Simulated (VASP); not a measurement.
# Cs2NaMnSi6 (Fm-3m) in VASP: single point with PBEsol

Aim: the single point of Cs2NaMnSi6 with PBEsol.

Everything below comes from runs of VASP 6.6.1. Logs are shortened: lines on timing, memory, paths and dates and some standing lists are left out, and cuts for length are marked.

## 1. The cell of the first run

The structure is cubic, space group Fm-3m (No. 225). The conventional cell has a = 9.246 Å, b = 9.246 Å, c = 9.246 Å, α = 90.00°, β = 90.00°, γ = 90.00°. Si (site symmetry 4mm) has 1 Mn at 1.99 Å and 1 Na at 2.64 Å within 2.7 Å. Na (site symmetry m-3m) has 6 Si at 2.64 Å within 3.5 Å. Mn (site symmetry m-3m) has 6 Si at 1.99 Å within 2.6 Å. Cs (site symmetry -43m) has 12 Si at 3.28 Å and 4 Na at 4.00 Å and 4 Mn at 4.00 Å within 4.3 Å.

## 2. Single point, PBEsol

The input, INCAR:

```
PREC = Accurate ; ENCUT = 520
EDIFF = 1E-6 ; ISMEAR = -1
SIGMA = 0.1 ; LREAL = False
LASPH = True ; NELM = 80
ALGO = Normal ; ISIF = 2
LWAVE = False ; LCHARG = False
GGA = PS ; NBANDS = 42
```

The input, KPOINTS:

```
Automatic mesh
0
Gamma
  6 6 6
```

The input, POSCAR:

```
Cs2NaMnSi6
1.0
    0.0000000000      4.6228450000      4.6228450000
    4.6228450000      0.0000000000      4.6228450000
    4.6228450000      4.6228450000      0.0000000000
Si Na Mn Cs
6 1 1 2
Direct
    0.7850000000      0.2150000000      0.2150000000
    0.2150000000      0.7850000000      0.2150000000
    0.2150000000      0.7850000000      0.7850000000
    0.7850000000      0.2150000000      0.7850000000
    0.2150000000      0.2150000000      0.7850000000
    0.7850000000      0.7850000000      0.2150000000
    0.5000000000      0.5000000000      0.5000000000
    0.0000000000      0.0000000000      0.0000000000
    0.2500000000      0.2500000000      0.2500000000
    0.7500000000      0.7500000000      0.7500000000
```

Potentials or basis: VASP PAW PBE potentials, release 64 (Si, Na_pv, Mn_pv, Cs_sv).

Run with:

```bash
$ cat potpaw_PBE.64/Si/POTCAR potpaw_PBE.64/Na_pv/POTCAR potpaw_PBE.64/Mn_pv/POTCAR potpaw_PBE.64/Cs_sv/POTCAR > POTCAR
$ mpirun -np 1 vasp_std > vasp.out
```

OUTCAR:

```text
PREC = Accurate
   ENCUT = 520
   EDIFF = 1E-6
   ISMEAR = -1
   LREAL = False
   LASPH = True
   NELM = 80
   ISIF = 2
   GGA = PS

 ion  position               nearest neighbor table
   1  0.785  0.215  0.215-   8 1.99   7 2.64   5 2.81   6 2.81   2 2.81   4 2.81
   2  0.215  0.785  0.215-   8 1.99   7 2.64   5 2.81   6 2.81   1 2.81   3 2.81
   3  0.215  0.785  0.785-   8 1.99   7 2.64   5 2.81   6 2.81   2 2.81   4 2.81
   4  0.785  0.215  0.785-   8 1.99   7 2.64   5 2.81   6 2.81   1 2.81   3 2.81
   5  0.215  0.215  0.785-   8 1.99   7 2.64   3 2.81   4 2.81   1 2.81   2 2.81
   6  0.785  0.785  0.215-   8 1.99   7 2.64   3 2.81   4 2.81   1 2.81   2 2.81
   7  0.500  0.500  0.500-   1 2.64   2 2.64   3 2.64   4 2.64   5 2.64   6 2.64
   8  0.000  0.000  0.000-   1 1.99   2 1.99   3 1.99   4 1.99   5 1.99   6 1.99
   9  0.250  0.250  0.250-
  10  0.750  0.750  0.750-

  LATTYP: Found a face centered cubic cell.
 ALAT       =     9.2456900000

  Lattice vectors:

 A1 = (   0.0000000000,   4.6228450000,   4.6228450000)
 A2 = (   4.6228450000,   0.0000000000,   4.6228450000)
 A3 = (   4.6228450000,   4.6228450000,   0.0000000000)

Analysis of symmetry for initial positions (statically):
=====================================================================
 Subroutine PRICEL returns:
 Original cell was already a primitive cell.

 Routine SETGRP: Setting up the symmetry group for a
 face centered cubic supercell.

 Subroutine GETGRP returns: Found 48 space group operations
 (whereof 48 operations were pure point group operations)
 out of a pool of 48 trial point group operations.

The static configuration has the point symmetry O_h .

Analysis of symmetry for dynamics (positions and initial velocities):
=====================================================================
 Subroutine PRICEL returns:
 Original cell was already a primitive cell.

 Routine SETGRP: Setting up the symmetry group for a
 face centered cubic supercell.

 Subroutine GETGRP returns: Found 48 space group operations
 (whereof 48 operations were pure point group operations)
 out of a pool of 48 trial point group operations.

The dynamic configuration has the point symmetry O_h .

 Subroutine INISYM returns: Found 48 space group operations
 (whereof 48 operations are pure point group operations),
 and found     1 'primitive' translations

----------------------------------------------------------------------------------------

                                     Primitive cell

  volume of cell :     197.5868

  direct lattice vectors                    reciprocal lattice vectors
     0.000000000  4.622845000  4.622845000    -0.108158504  0.108158504  0.108158504
     4.622845000  0.000000000  4.622845000     0.108158504 -0.108158504  0.108158504
     4.622845000  4.622845000  0.000000000     0.108158504  0.108158504 -0.108158504

  length of vectors
     6.537690096  6.537690096  6.537690096     0.187336024  0.187336024  0.187336024

  position of ions in fractional coordinates (direct lattice)
     0.785000000  0.215000000  0.215000000
     0.215000000  0.785000000  0.215000000
     0.215000000  0.785000000  0.785000000
     0.785000000  0.215000000  0.785000000
     0.215000000  0.215000000  0.785000000
     0.785000000  0.785000000  0.215000000
     0.500000000  0.500000000  0.500000000
     0.000000000  0.000000000  0.000000000
     0.250000000  0.250000000  0.250000000
     0.750000000  0.750000000  0.750000000

  ion indices of the primitive-cell ions
   primitive index   ion index
                 1           1
                 2           2
                 3           3
                 4           4
                 5           5
                 6           6
                 7           7
                 8           8
                 9           9
                10          10

----------------------------------------------------------------------------------------

 KPOINTS: Automatic mesh

Automatic generation of k-mesh.
 Grid dimensions read from file:
 generate k-points for:    6    6    6

 Generating k-lattice:

  Cartesian coordinates                     Fractional coordinates (reciprocal lattice)
    -0.018026417  0.018026417  0.018026417     0.166666667  0.000000000  0.000000000
     0.018026417 -0.018026417  0.018026417     0.000000000  0.166666667  0.000000000
     0.018026417  0.018026417 -0.018026417     0.000000000  0.000000000  0.166666667

  Length of vectors
     0.031222671  0.031222671  0.031222671

  Shift w.r.t. Gamma in fractional coordinates (k-lattice)
     0.000000000  0.000000000  0.000000000

 Subroutine IBZKPT returns following result:
 ===========================================

 Found     16 irreducible k-points:

 Following reciprocal coordinates:
            Coordinates               Weight
  0.000000  0.000000  0.000000      1.000000
  0.166667  0.000000  0.000000      8.000000
  0.333333  0.000000  0.000000      8.000000
  0.500000  0.000000  0.000000      4.000000
  0.166667  0.166667  0.000000      6.000000
  0.333333  0.166667  0.000000     24.000000
[... 8 lines left out ...]
 -0.333333  0.333333  0.166667     24.000000
 -0.333333  0.500000  0.166667     12.000000
   k-points           NKPTS =     16   k-points in BZ     NKDIM =     16   number of bands    NBANDS=     42
   number of dos      NEDOS =    301   number of ions     NIONS =     10
   total plane-waves  NPLWV = 125000
   dimension x,y,z NGX =    50 NGY =   50 NGZ =   50
   dimension x,y,z NGXF=   100 NGYF=  100 NGZF=  100
   ions per type =               6   1   1   2
   NGX,Y,Z   is equivalent  to a cutoff of  12.71, 12.71, 12.71 a.u.
   NGXF,Y,Z  is equivalent  to a cutoff of  25.43, 25.43, 25.43 a.u.
 SYSTEM =  unknown system
   PREC   = accura    normal or accurate (medium, high low for compatibility)
   ISTART =      0    job   : 0-new  1-cont  2-samecut
   ICHARG =      2    charge: 1-file 2-atom 10-const
   ISPIN  =      1    spin polarized calculation?
   LNONCOLLINEAR =      F non collinear calculations
   LSORBIT =      F    spin-orbit coupling
   LASPH  =      T    aspherical Exc in radial PAW
   ENCUT  =  520.0 eV  38.22 Ry    6.18 a.u.  12.16 12.16 12.16*2*pi/ulx,y,z
   NELM   =     80;   NELMIN=  2; NELMDL= -5     # of ELM steps
   EDIFF  = 0.1E-05   stopping-criterion for ELM
   LREAL  =      F    real-space projection
   EDIFFG = 0.1E-04   stopping-criterion for IOM
   NSW    =      0    number of steps for IOM
   IBRION =     -1    ionic relax: 0-MD 1-quasi-New 2-CG
   NFREE  =      0    steps in history (QN), initial steepest desc. (CG)
   ISIF   =      2    stress and relaxation
   ISYM   =      2    0-nonsym 1-usesym 2-fastsym
   POTIM  = 0.5000    time-step for ionic-motion
   TEBEG  =    0.0;   TEEND  =   0.0 temperature during run
   PSTRESS=    0.0 pullay stress
   NELECT =      62.0000    total number of electrons
   NUPDOWN=      -1.0000    fix difference up-down
   EMIN   =  10.00;   EMAX   =-10.00  energy-range for DOS
   EFERMI =   0.00;   METHOD = LEGACY
   ISMEAR =    -1;   SIGMA  =   0.10  broadening in eV -4-tet -1-fermi 0-gaus
   EFERMI_NEDOS =   21; number of points for ismear=-14 and -15
   IALGO  =     38    algorithm
   IMIX   =      4    mixing-type and parameters
     AMIX     =   0.40;   BMIX     =  1.00
     AMIX_MAG =   1.60;   BMIX_MAG =  1.00
  volume/ion in A,a.u.               =      19.76       133.34
  Fermi-wavevector in a.u.,A,eV,Ry     =   1.112464  2.102253 16.838253  1.237577
  Thomas-Fermi vector in A             =   2.249039
   LORBIT       =      0    0 simple, 1 ext, 2 COOP (PROOUT), +10 PAW based schemes
   GGA     = PS    functional components
   LHFCALC =     F    Hartree Fock is set to
   AEXX    =    0.0000 exact exchange contribution
   IVDW    =     0    specifies the selected vdW correction
   LEPSILON=     F    determine dielectric tensor
   LRPA    =     F    only Hartree local field effects (RPA)
 non-spin polarized calculation
  energy-cutoff  :      520.00
  volume of cell :      197.59
 maximum number of plane-waves:      5365
 NGX is ok and might be reduce to    50
   NGX = 25   NGY = 25   NGZ = 25

 number of electron      61.9999999 magnetization

 Free energy of the ion-electron system (eV)
  ---------------------------------------------------
  ext. energy  EPLUGINS =         0.00000000
  ---------------------------------------------------
  free energy    TOTEN  =       -38.59116248 eV

  energy without entropy =      -38.46529906  energy(sigma->0) =      -38.52823077

 E-fermi :   6.0261     XC(G=0): -10.3016

 val. band max:        6.0036437950   @ k =  -0.3333   0.1667   0.0000
 cond. band min:       6.1054517864   @ k =   0.5000   0.3333   0.1667
 fundamental gap:      0.1018079915
 Fermi energy:         6.0261237576

 k-point     1 :       0.0000    0.0000    0.0000
  band No.  band energies     occupation
      1     -42.1110      2.00000
      2     -42.1110      2.00000
      3     -42.1110      2.00000
      4     -16.8501      2.00000
      5     -16.8501      2.00000
      6     -16.8501      2.00000
[... 34 lines left out ...]
     41       9.9990      0.00000
     42      10.4139      0.00000

 k-point     2 :       0.1667    0.0000    0.0000
  band No.  band energies     occupation
      1     -42.1110      2.00000
      2     -42.1110      2.00000
      3     -42.1110      2.00000
      4     -16.8503      2.00000
      5     -16.8501      2.00000
      6     -16.8501      2.00000
[... 34 lines left out ...]
     41      10.0044      0.00000
     42      10.2535      0.00000

 k-point     3 :       0.3333    0.0000    0.0000
  band No.  band energies     occupation
      1     -42.1111      2.00000
      2     -42.1110      2.00000
      3     -42.1110      2.00000
      4     -16.8508      2.00000
      5     -16.8501      2.00000
      6     -16.8501      2.00000
[... 537 lines left out ...]
      4     -16.8508      2.00000
      5     -16.8506      2.00000
      6     -16.8501      2.00000
[... 34 lines left out ...]
     41       9.2573      0.00000
     42      10.1305      0.00000

 k-point    16 :      -0.3333    0.5000    0.1667
  band No.  band energies     occupation
      1     -42.1110      2.00000
      2     -42.1110      2.00000
      3     -42.1110      2.00000
      4     -16.8510      2.00000
      5     -16.8504      2.00000
      6     -16.8502      2.00000
[... 34 lines left out ...]
     41       9.4313      0.00000
     42       9.6747      0.00000

------------------------ aborting loop because EDIFF is reached ----------------------------------------

  FORCE on cell =-STRESS in cart. coord.  units (eV):
  Direction    XX          YY          ZZ          XY          YZ          ZX
  --------------------------------------------------------------------------------------
  -------------------------------------------------------------------------------------
  Total       25.8722865     25.8722865     25.8722865     -0.0000000      0.0000000     -0.0000000
  in kB      209.7912652    209.7912652    209.7912652     -0.0000000      0.0000000     -0.0000000
  external PRESSURE =     209.7912652 kB  Pullay stress =       0.0000000 kB

 VOLUME and BASIS-vectors are now :
 -----------------------------------------------------------------------------
  energy-cutoff  :      520.00
  volume of cell :      197.59
      direct lattice vectors                 reciprocal lattice vectors
     0.000000000  4.622845000  4.622845000    -0.108158504  0.108158504  0.108158504
     4.622845000  0.000000000  4.622845000     0.108158504 -0.108158504  0.108158504
     4.622845000  4.622845000  0.000000000     0.108158504  0.108158504 -0.108158504

 POSITION                                       TOTAL-FORCE (eV/Angst)
 -----------------------------------------------------------------------------------
      1.98782      4.62284      4.62284         3.484440      0.000000     -0.000000
      4.62284      1.98782      4.62284         0.000000      3.484440     -0.000000
      7.25787      4.62284      4.62284        -3.484440      0.000000     -0.000000
      4.62284      7.25787      4.62284         0.000000     -3.484440     -0.000000
      4.62284      4.62284      1.98782         0.000000      0.000000      3.484440
      4.62284      4.62284      7.25787         0.000000      0.000000     -3.484440
      4.62284      4.62284      4.62284         0.000000      0.000000     -0.000000
      0.00000      0.00000      0.00000         0.000000      0.000000     -0.000000
      2.31142      2.31142      2.31142        -0.000000      0.000000     -0.000000
      6.93427      6.93427      6.93427         0.000000      0.000000     -0.000000
 -----------------------------------------------------------------------------------
    total drift:                               -0.000000     -0.000000     -0.000000

  FREE ENERGIE OF THE ION-ELECTRON SYSTEM (eV)
  ---------------------------------------------------
  free  energy   TOTEN  =       -38.5911624820 eV

  energy  without entropy=      -38.4652990631  energy(sigma->0) =      -38.52823077
```

It took 7.1 min on 1 thread of Oxide Virtual Turin-like, shared host; peak memory 0.39 GiB.

What came out:

```yaml
Free_energy: -38.5912 eV
Pressure: 21.0 GPa
Largest_force: 3.484 eV/Å
Band_gap_on_the_k_mesh: zero (bands 31 and 32 overlap by 0.77 eV)
```

Forces on the atoms (eV/Å):
```
Si   3.484  0.000  0.000
Si   0.000  3.484  0.000
Si  -3.484  0.000  0.000
Si   0.000 -3.484  0.000
Si   0.000  0.000  3.484
Si   0.000  0.000 -3.484
Na   0.000  0.000  0.000
Mn   0.000  0.000  0.000
Cs   0.000  0.000  0.000
Cs   0.000  0.000  0.000
```

Caveat: the cell stands under pressure; the PAW data sets were made with another functional, which shifts forces and pressure a little; spin-orbit coupling is left out, which moves the levels of the heavy elements; the run has no spin polarisation. Spin polarisation is off, so any magnetic state and its effect on volume and gap are missing.

The gap in the log of VASP goes by the Fermi energy; the results here count the filled bands.